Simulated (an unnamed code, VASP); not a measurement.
BN: VASP beside the unnamed code

The input INCAR:

```
PREC = Accurate ; ENCUT = 1330
EDIFF = 1E-6 ; ISMEAR = 0
SIGMA = 0.1 ; LREAL = False
LASPH = True ; NELM = 200
ALGO = Normal ; ISIF = 2
LWAVE = False ; LCHARG = False
LDAU = True ; LDAUTYPE = 2
LDAUL = -1 1 ; LDAUU = 0 2.2
LDAUJ = 0 0 ; LDAUPRINT = 1
GGA = PE ; IVDW = 12
NBANDS = 16 ; GGA_COMPAT = False
```

KPOINTS

```
regular mesh
0
Gamma
  3 3 1
```

Contents of POSCAR:

```
BN
1.0
    2.5539396017      0.0000000000      0.0000000000
   -1.2769698009      2.2117765748      0.0000000000
    0.0000000000      0.0000000000      4.2268550000
B N
2 2
Direct
    0.6666666667      0.3333333333      0.9997240000
    0.3333333333      0.6666666667      0.4997240000
    0.6666666667      0.3333333333      0.6252760000
    0.3333333333      0.6666666667      0.1252760000
```

Input for the unnamed code:

```yaml
crystal:
  lattice:
    - [2.5539396017, 0.0, 0.0]
    - [-1.2769698009, 2.2117765748, 0.0]
    - [0.0, 0.0, 4.226855]
  atoms:
    - { symbol: B, position: [0.6666666667, 0.3333333333, 0.999724] }
    - { symbol: B, position: [0.3333333333, 0.6666666667, 0.499724] }
    - { symbol: "N", position: [0.6666666667, 0.3333333333, 0.625276] }
    - { symbol: "N", position: [0.3333333333, 0.6666666667, 0.125276] }
basis:
  ecutwfc: 420
  xc_grid: 4
kpoints:
  mp_grid: { grid: [3, 3, 1] }
hamiltonian:
  xc: pbe
  hubbard: { sites: [{ species: "N", l: p, u_eff: 2.2 }] }
  dispersion: d3bj
scf:
  occupations: { method: gaussian, width: 0.1 }
output:
  forces: true
  stress: true
  eigenvalues: true
  populations: true
```

Alike in both runs: task single point; functional PBE; dispersion D3(BJ); k mesh 3 × 3 × 1; occupations gaussian, width 0.1 eV; no spin polarisation; Hubbard terms N p U = 2.2 eV.

```csv
,VASP,unnamed code
version,VASP 6.6.1,unnamed code
potentials or method,"VASP PAW PBE potentials, release 64 (B_h, N_h)","scalar-relativistic, plane waves, PAW"
plane-wave cutoff (eV),1330,420
valence electrons in the cell,16,16
```

```csv
,VASP,unnamed code,unnamed code less VASP
gap on the k mesh at the Fermi level (eV),5.04,5.35,+0.310
least direct gap on the mesh (eV),8.16,8.50,+0.335
pressure (GPa),2.0,-3.2,-5.24
"traceless stress, the component that is largest in VASP (GPa)",-25.60,-24.59,+1.007
rms of the force components (eV/Å),0.759,0.724,-0.0342
```

The programs project onto different local orbitals, so the same U acts differently, and such runs can settle in different states. Atom by atom the forces differ by 0.034 eV/Å (rms over components).

The k mesh is coarse, so the values compare programs but aren't converged.

Run times:

|  | VASP | unnamed code |
| --- | --- | --- |
| wall time | not given | 3.8 s |
| run on | 1 core | 1 thread |
| processor | Intel Xeon Platinum 8259CL (Skylake/Cascade Lake) | not recorded |
| launch command | `mpirun -np 1 vasp_std > vasp.out` | `dft run input.yaml --threads 1 --pin off --max-ram 1331MiB --backend cpu --events-out ev --progress --plain --runs-dir out` |

Each run was timed once on a host shared with other jobs, which can slow it. A run may also have computed things that aren't shown. The unnamed code was a development build.
